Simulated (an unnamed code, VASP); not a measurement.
# One calculation of FeS2, two programs

```xyz
12
Lattice="5.4565 0.0000 0.0000 0.0000 5.4565 0.0000 0.0000 0.0000 5.4565" Properties=species:S:1:pos:R:3 pbc="T T T"
Fe    0.0000    2.7283    2.7283
Fe    2.7283    2.7283    0.0000
Fe    2.7283    0.0000    2.7283
Fe    0.0000    0.0000    0.0000
S     2.1007    0.6275    4.8290
S     0.6275    4.8290    2.1007
S     4.8290    2.1007    0.6275
S     3.3558    3.3558    3.3558
S     2.1007    2.1007    2.1007
S     0.6275    3.3558    4.8290
S     4.8290    0.6275    3.3558
S     3.3558    4.8290    0.6275
```

Alike in both runs: task single point; functional r2SCAN; k mesh 4 × 4 × 4; no spin polarisation.

|  | VASP | unnamed code |
| --- | --- | --- |
| version | VASP 6.6.1 | unnamed code |
| potentials or method | VASP PAW PBE potentials, release 64 (Fe_sv, S) | plane waves, PAW |
| plane-wave cutoff (eV) | 760 | 500 |
| occupations | gaussian, width 0.01 eV | fixed |
| valence electrons in the cell | 112 | 112 |

|  | VASP | unnamed code | unnamed code less VASP |
| --- | --- | --- | --- |
| gap on the k mesh at the Fermi level (eV) | 0.93 | 0.93 | -0.002 |
| pressure (GPa) | -5.0 | -4.4 | +0.59 |
| rms of the force components (eV/Å) | 0.061 | 0.040 | -0.0215 |

VASP's potentials were made for PBE, not for r2SCAN. Atom by atom the forces differ by 0.021 eV/Å (rms over components).

Cost of the runs:

|  | VASP | unnamed code |
| --- | --- | --- |
| wall time | not given | 11 s |
| run on | 1 core | 2 threads |
| processor | Intel Xeon Platinum 8259CL (Skylake/Cascade Lake) | Arm Neoverse V1 |
| launch command | `mpirun -np 1 vasp_std > vasp.out` | `dft run input.yaml --threads 2 --pin off --max-ram 3686MiB --backend cpu --events-out ev --progress --plain --runs-dir out` |

Each time is that of a single run on a shared host, so it is rough. A run may also have computed things that aren't shown. The unnamed code was a development build.
